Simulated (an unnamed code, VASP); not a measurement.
# Sr in VASP and in the unnamed code

Contents of INCAR:

```
ALGO = Normal ; EDIFF = 1E-6
ENCUT = 520 ; GGA = PE
ISIF = 2 ; ISMEAR = -1
LASPH = True ; LCHARG = False
LREAL = False ; LWAVE = False
NBANDS = 11 ; NELM = 80
PREC = Accurate ; SIGMA = 0.08
```

File KPOINTS:

```
k-points
0
Gamma
  10 10 10
```

File POSCAR:

```
Sr
1.0
    0.0000000000      3.1031970000      3.0423500000
    3.1031970000      0.0000000000      3.0423500000
    3.1031970000      3.1031970000      0.0000000000
Sr
1
Direct
    0.0000000000      0.0000000000      0.0000000000
```

Input for the unnamed code:

```yaml
crystal:
  lattice:
    - [0.0, 3.103197, 3.04235]
    - [3.103197, 0.0, 3.04235]
    - [3.103197, 3.103197, 0.0]
  atoms:
    - { symbol: Sr, position: [0.0, 0.0, 0.0] }
kpoints:
  mp_grid: { grid: [10, 10, 10] }
scf:
  occupations: { method: fermi_dirac, width: 0.08 }
hamiltonian:
  xc: pbe
  pseudopotentials: { kind: all_electron, lapw: { basis_error: 0.0005 } }
output:
  forces: true
  stress: true
  eigenvalues: true
```

Change from the starting cell: x and y stretched by +2 %, z held.

Alike in both runs: task single point; functional PBE; k mesh 10 × 10 × 10; occupations fermi-dirac, width 0.08 eV; no spin polarisation.

|  | VASP | unnamed code |
| --- | --- | --- |
| version | VASP 6.6.1 | unnamed code |
| potentials or method | VASP PAW PBE potentials, release 64 (Sr_sv), cutoff 520 eV | all-electron LAPW, scalar-relativistic |

|  | VASP | unnamed code | unnamed code less VASP |
| --- | --- | --- | --- |
| pressure (GPa) | -0.7 | -0.7 | -0.01 |
| traceless stress, the component that is largest in VASP (GPa) | 0.06 | 0.06 | 0.000 |

The unnamed code ran all-electron here, and VASP with PAW potentials.

Run times:

|  | VASP | unnamed code |
| --- | --- | --- |
| wall time | not given | 5.7 s |
| run on | 1 core | 1 thread |
| processor | Intel Xeon Platinum 8488C (Sapphire Rapids) | Arm Neoverse V1 |
| launch command | `mpirun -np 1 vasp_std > vasp.out` | `dft run input.yaml --threads 1 --pin off --max-ram 2048MiB --backend cpu --events-out ev --progress --plain --runs-dir out` |

Each time is that of a single run on a shared host, so it is rough. A run may also have computed things that aren't shown. The unnamed code was a development build. These times show the scale of the cost.
